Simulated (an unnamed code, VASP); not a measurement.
CoSi2 in VASP and in the unnamed code

```
Co Si
1.0
     0.00000    2.69574    2.69574
     2.69574    0.00000    2.69574
     2.69574    2.69574    0.00000
Co Si
1 2
Direct
  0.00000 0.00000 0.00000
  0.75000 0.75000 0.75000
  0.25000 0.25000 0.25000
```

Alike in both runs: task single point; functional BLYP; dispersion D4; k mesh 9 × 9 × 9; occupations tetrahedron; collinear spin; fixed moment 4 μB.

```csv
,VASP,unnamed code
version,VASP 6.6.1,unnamed code
potentials or method,"VASP PAW PBE potentials, release 64 (Co_sv, Si)",unnamed-code PAW
plane-wave cutoff (eV),690,420
valence electrons in the cell,25,25
```

|  | VASP | unnamed code | unnamed code less VASP |
| --- | --- | --- | --- |
| net moment per atom (μB) | 1.33 | 1.33 | 0.000 |
| size of the moment on the site where the two differ most (μB) | 2.09 | 2.15 | +0.061 |

VASP's potentials were made for PBE, not for BLYP. Site moments also hang on the region over which each program counts them.

Run times:

|  | VASP | unnamed code |
| --- | --- | --- |
| wall time | not given | 3 s |
| run on | 1 core | 2 threads |
| processor | Intel Xeon 6975P-C (Granite Rapids) | Arm Neoverse V2 |
| launch command | `mpirun -np 1 vasp_std > vasp.out` | `dft run input.yaml --threads 2 --pin off --max-ram 5632MiB --backend cpu --events-out ev --progress --plain --runs-dir out` |

Each time is that of a single run on a shared host, so it is rough. A run may also have computed things that aren't shown. The unnamed code was a development build. These times show the scale of the cost.
